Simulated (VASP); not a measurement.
Input of a VASP 6.6.1 run:

The input INCAR:

```
PREC = Accurate
ENCUT = 520
EDIFF = 1E-7
ISMEAR = -1
SIGMA = 0.08
LREAL = F
LASPH = T
NELM = 60
ALGO = Normal
ISIF = 2
LWAVE = F
LCHARG = F
GGA = PE
NBANDS = 22
```

Contents of KPOINTS:

```
regular mesh
0
Gamma
  18 18 18
```

POSCAR

```
Rh
1.0
   -2.1910050223      2.1910050223      1.2200128449
    2.1910050223     -2.1910050223      1.2200128449
    2.1910050223      2.1910050223     -1.2200128449
Rh
2
Direct
   -0.3750000000     -0.1250000000     -0.2500000000
    0.3750000000      0.1250000000      0.2500000000
```

Potentials or basis: VASP PAW PBE potentials, release 64 (Rh_pv).

Run with:

```console
$ cat potpaw_PBE.64/Rh_pv/POTCAR > POTCAR
$ mpirun -np 1 vasp_std > vasp.out
```

Estimate the pressure.

120.2 GPa.

Predict the band gap on the k mesh.

zero (bands 15 and 16 overlap by 3.18 eV).

Stress tensor (GPa, compression positive):
```
120.46   0.00   0.00
  0.00 120.46   0.00
  0.00   0.00 119.76
```

Caveat: the cell stands under pressure.

Cost: the PBE single point behind this (2 atoms in its input) took 5.5 min on one MPI rank of virtual AMD Turin. The host was shared with other jobs, which can slow a run.
